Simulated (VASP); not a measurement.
## Ga48CuN48 (a cell with a defect): single point with PBE

The system is Ga48CuN48 (a cell with a defect).

```
Ga N Cu
1.0
     9.65586    5.57482    0.00000
    -9.65586    5.57482    0.00000
     0.00000    0.00000   10.48707
Ga N Cu
48 48 1
Direct
  0.99935 0.16628 0.25061
  0.16683 0.00080 0.25065
  0.33020 0.33349 0.25242
  0.00015 0.33343 0.50020
  0.16562 0.16616 0.49973
  0.33313 0.99993 0.50022
  0.99917 0.16651 0.74936
  0.16725 0.00103 0.74934
  0.33066 0.33350 0.74486
  0.00051 0.33342 0.00064
  0.16124 0.16470 0.00038
  0.33270 0.99950 0.00070
  0.00315 0.66995 0.25235
  0.16652 0.50065 0.25061
  0.33400 0.83363 0.25063
  0.00036 0.83443 0.49970
  0.16764 0.66716 0.49969
  0.33289 0.50072 0.49973
  0.00275 0.66955 0.74484
  0.16612 0.50047 0.74935
  0.33422 0.83405 0.74935
  0.00331 0.83884 0.00037
  0.17204 0.67010 0.00038
  0.32996 0.50218 0.00038
  0.49708 0.16387 0.25164
  0.66669 0.99701 0.25240
  0.83627 0.33346 0.25160
  0.49974 0.33344 0.50021
  0.66665 0.16654 0.50019
  0.83391 0.99969 0.49972
  0.49981 0.16660 0.74957
  0.66670 0.99746 0.74488
  0.83362 0.33349 0.74956
  0.47809 0.33342 0.99439
  0.66654 0.14491 0.99438
  0.83538 0.99679 0.00037
  0.49948 0.66616 0.25061
  0.66668 0.50310 0.25165
  0.83386 0.83333 0.25060
  0.49936 0.83243 0.49973
  0.66663 0.66697 0.50019
  0.83353 0.50032 0.50020
  0.49971 0.66597 0.74936
  0.66670 0.50044 0.74954
  0.83368 0.83293 0.74936
  0.49791 0.82806 0.00036
  0.66663 0.66734 0.00065
  0.85523 0.52204 0.99420
  0.99960 0.16677 0.43810
  0.16708 0.00058 0.43813
  0.33278 0.33350 0.43951
  0.00077 0.33338 0.18845
  0.16590 0.16668 0.18818
  0.33242 0.99922 0.18850
  0.99710 0.16553 0.93785
  0.16840 0.00313 0.93785
  0.32096 0.33350 0.93346
  0.99996 0.33341 0.68816
  0.16520 0.16601 0.68734
  0.33330 0.00010 0.68820
  0.00058 0.66738 0.43943
  0.16630 0.50021 0.43809
  0.33378 0.83388 0.43813
  0.00065 0.83412 0.18818
  0.16732 0.66745 0.18819
  0.33254 0.50008 0.18817
  0.01251 0.67930 0.93343
  0.16499 0.50147 0.93786
  0.33633 0.83519 0.93785
  0.00065 0.83484 0.68731
  0.16804 0.66745 0.68730
  0.33258 0.50082 0.68734
  0.50019 0.16699 0.43862
  0.66670 0.99958 0.43949
  0.83320 0.33349 0.43860
  0.49735 0.33338 0.18812
  0.66657 0.16413 0.18810
  0.83329 0.99935 0.18817
  0.49857 0.16530 0.93817
  0.66672 0.98778 0.93347
  0.83490 0.33354 0.93805
  0.49926 0.33342 0.68904
  0.66663 0.16606 0.68901
  0.83402 0.99939 0.68733
  0.49996 0.66640 0.43810
  0.66669 0.50001 0.43863
  0.83341 0.83311 0.43809
  0.49987 0.83270 0.18816
  0.66658 0.66757 0.18847
  0.83581 0.50261 0.18802
  0.49872 0.66388 0.93786
  0.66681 0.50174 0.93806
  0.83470 0.83181 0.93786
  0.49921 0.83201 0.68734
  0.66661 0.66677 0.68816
  0.83398 0.50078 0.68901
  0.66669 0.33366 0.05875
```

```yaml
Program: VASP 6.6.1
Task: single point
Functional: PBE
Potentials_or_basis: VASP PAW PBE potentials, release 64 (Ga_d, N, Cu)
Cutoff: 520 eV
k_mesh: 1 × 1 × 1, shifted
Occupations: fermi-dirac, width 0.01 eV
Spin: no spin polarisation
```

```yaml
Largest_force: 1.085 eV/Å
```

Forces on the atoms (eV/Å):
```
Ga   0.007 -0.006 -0.013
Ga   0.000 -0.014 -0.010
Ga   0.017 -0.003 -0.036
Ga   0.007  0.010 -0.001
Ga   0.004  0.009 -0.009
Ga   0.000 -0.003  0.002
Ga   0.004 -0.010 -0.002
Ga   0.000 -0.012  0.000
Ga  -0.011 -0.017 -0.003
Ga  -0.014  0.000 -0.016
Ga   0.016  0.027  0.002
Ga   0.001  0.029 -0.016
Ga   0.000 -0.030 -0.033
Ga   0.003 -0.007 -0.011
Ga   0.000 -0.014 -0.010
Ga   0.005  0.004 -0.008
Ga  -0.004  0.004 -0.007
Ga   0.004  0.007 -0.009
Ga   0.000  0.005 -0.005
Ga   0.000 -0.005 -0.002
Ga   0.000 -0.012 -0.001
Ga   0.013 -0.009  0.003
Ga  -0.011 -0.009  0.002
Ga   0.023  0.006  0.000
Ga  -0.002 -0.053  0.034
Ga  -0.016 -0.004 -0.036
Ga   0.036  0.015  0.033
Ga  -0.005  0.004 -0.008
Ga   0.004  0.003 -0.008
Ga  -0.003  0.007 -0.009
Ga   0.001 -0.011 -0.010
Ga   0.010 -0.016 -0.004
Ga  -0.001 -0.010 -0.016
Ga   0.087  0.052 -0.191
Ga  -0.086  0.061 -0.188
Ga  -0.021  0.006  0.001
Ga  -0.007 -0.006 -0.013
Ga  -0.035  0.013  0.033
Ga  -0.002 -0.007 -0.012
Ga  -0.003  0.009 -0.009
Ga  -0.006  0.011  0.000
Ga  -0.001  0.015 -0.010
Ga  -0.003 -0.011 -0.002
Ga   0.001 -0.010 -0.014
Ga   0.001 -0.006 -0.002
Ga  -0.014  0.027  0.003
Ga   0.015 -0.001 -0.015
Ga   0.004 -0.097 -0.185
N   -0.001 -0.007 -0.006
N   -0.001 -0.007 -0.008
N    0.004 -0.005 -0.021
N    0.004  0.012 -0.010
N   -0.002  0.011 -0.005
N    0.000  0.006 -0.012
N   -0.002 -0.004  0.003
N   -0.001 -0.015  0.004
N    0.044  0.019  0.005
N   -0.001  0.009  0.001
N   -0.003  0.010 -0.005
N    0.000  0.011 -0.001
N    0.000 -0.011 -0.017
N    0.002 -0.009 -0.006
N    0.000 -0.007 -0.008
N   -0.006  0.006 -0.009
N    0.006  0.005 -0.009
N    0.003  0.017 -0.007
N   -0.001 -0.060  0.006
N    0.013 -0.007  0.003
N    0.000 -0.015  0.003
N   -0.003  0.011 -0.004
N    0.003  0.010 -0.003
N   -0.001  0.010 -0.004
N    0.000 -0.009  0.010
N   -0.004 -0.005 -0.021
N    0.003 -0.006  0.009
N    0.010  0.017 -0.027
N   -0.011  0.019 -0.027
N   -0.004  0.016 -0.007
N   -0.008  0.017 -0.022
N   -0.048  0.019  0.005
N   -0.026 -0.023 -0.011
N   -0.005  0.009 -0.005
N    0.004  0.008 -0.003
N    0.000  0.010 -0.003
N    0.001 -0.006 -0.007
N   -0.003 -0.006  0.009
N   -0.002 -0.009 -0.006
N    0.003  0.011 -0.005
N   -0.005  0.013 -0.011
N    0.000 -0.003 -0.025
N    0.001 -0.002  0.003
N    0.019 -0.025 -0.014
N   -0.015 -0.009  0.002
N    0.003  0.011 -0.004
N    0.001  0.009  0.001
N   -0.001  0.014 -0.004
Cu   0.013 -0.001  1.085
```

Levels at points of the mesh, in eV from the Fermi level:
| k point | band 433 | band 434 | band 435 | band 436 | band 437 | band 438 | band 439 | band 440 | band 441 | band 442 |
| --- | --- | --- | --- | --- | --- | --- | --- | --- | --- | --- |
| (0.25, 0.25, 0.25) | -1.05 | -0.96 | -0.86 | -0.27 | -0.27 | 2.26 | 2.85 | 2.99 | 3.36 | 3.43 |

Run time: 15 min on 1 × NVIDIA H100 80GB with 1 thread of AMD EPYC 7R13 Processor (Zen 3), on a shared host, peak memory 3.2 GiB.

Caveat: the cell carries a net charge on a neutralising background, which shifts energy and pressure; the cell is charged against a uniform background, so pressure and absolute levels hang on convention.
